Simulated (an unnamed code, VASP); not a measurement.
# Two plane-wave programs on AlGaN2

File INCAR:

```
PREC     = Accurate       # precision mode
ENCUT    = 520            # plane-wave cutoff, eV
EDIFF    = 1E-6           # SCF threshold, eV
ISMEAR   = 0              # smearing method
SIGMA    = 0.02           # smearing width, eV
LREAL    = False          # projectors in reciprocal space
LASPH    = True           # aspherical terms in the spheres
NELM     = 100            # most SCF steps
ALGO     = Normal         # electronic algorithm
ISIF     = 2              # what is computed and relaxed
LWAVE    = False          # write WAVECAR
LCHARG   = False          # write CHGCAR
NBANDS   = 21             # bands
```

Contents of KPOINTS:

```
regular mesh
0
Gamma
  8 8 6
```

The input POSCAR:

```
AlGaN2
1.0
    3.1775921963      0.0000000000      0.0000000000
    0.0000000000      3.1224507741      0.0000000000
    0.0000000000      0.0000000000      4.3282169515
Al Ga N
1 1 2
Direct
    0.5000000000      0.5000000000      0.4987821913
    0.0000000000      0.0000000000     -0.0014399504
    0.5000000000      0.0000000000      0.7410152348
    0.0000000000      0.5000000000      0.2616425243
```

Input for the unnamed code:

```yaml
crystal:
  lattice:
    - [3.1775921963, 0.0, 0.0]
    - [0.0, 3.1224507741, 0.0]
    - [0.0, 0.0, 4.3282169515]
  atoms:
    - { symbol: Al, position: [0.5, 0.5, 0.4987821913] }
    - { symbol: Ga, position: [0.0, 0.0, -0.0014399504] }
    - { symbol: "N", position: [0.5, 0.0, 0.7410152348] }
    - { symbol: "N", position: [0.0, 0.5, 0.2616425243] }
basis:
  ecutwfc: 420
kpoints:
  mp_grid: { grid: [8, 8, 6] }
  band_path: { path: [VBM, CBM], npoints: 2 }
hamiltonian:
  xc: lda
scf:
  occupations: { method: gaussian, width: 0.02 }
output:
  forces: true
  stress: true
  eigenvalues: true
checkpoint:
  read: start.run
  write: ck
  compress: false
  write_wavefunctions: false
  write_every: 100000
```

Alike in both runs: task single point; functional LDA; k mesh 8 × 8 × 6; occupations gaussian, width 0.02 eV; no spin polarisation.

|  | VASP | unnamed code |
| --- | --- | --- |
| version | VASP 6.6.1 | unnamed code |
| potentials or method | VASP PAW LDA potentials, release 64 (Al, Ga_d, N), cutoff 520 eV | scalar-relativistic, plane waves, PAW |
| valence electrons in the cell | 26 | 26 |

VASP gave:

- gap on the k mesh at the Fermi level (eV): 2.95
- least direct gap on the mesh (eV): 2.95
- pressure (GPa): -1.1
- traceless stress, the component that is largest in VASP (GPa): -3.95
- rms of the force components (eV/Å): 0.012

**Question.** What did the unnamed code give for the same quantities?

**Answer.** gap on the k mesh at the Fermi level (eV): 2.94; least direct gap on the mesh (eV): 2.94; pressure (GPa): -2.0; traceless stress, the component that is largest in VASP (GPa): -3.92; rms of the force components (eV/Å): 0.000.

LDA's correlation is that of Perdew and Zunger in VASP and of Perdew and Wang (1992) in the unnamed code. Atom by atom the forces differ by 0.012 eV/Å (rms over components).

Time and hardware:

- unnamed code: 13 s of wall time on 1 thread of an Intel Xeon 6975P-C (Granite Rapids), started by `dft run input.yaml --threads 1 --pin off --max-ram 2560MiB --backend cpu --events-out ev --progress --plain --runs-dir out`.

Each time is that of a single run on a host shared with other jobs, which can slow it. A run may also have computed things that aren't shown. The unnamed code was a development build. These times show the scale of the cost.
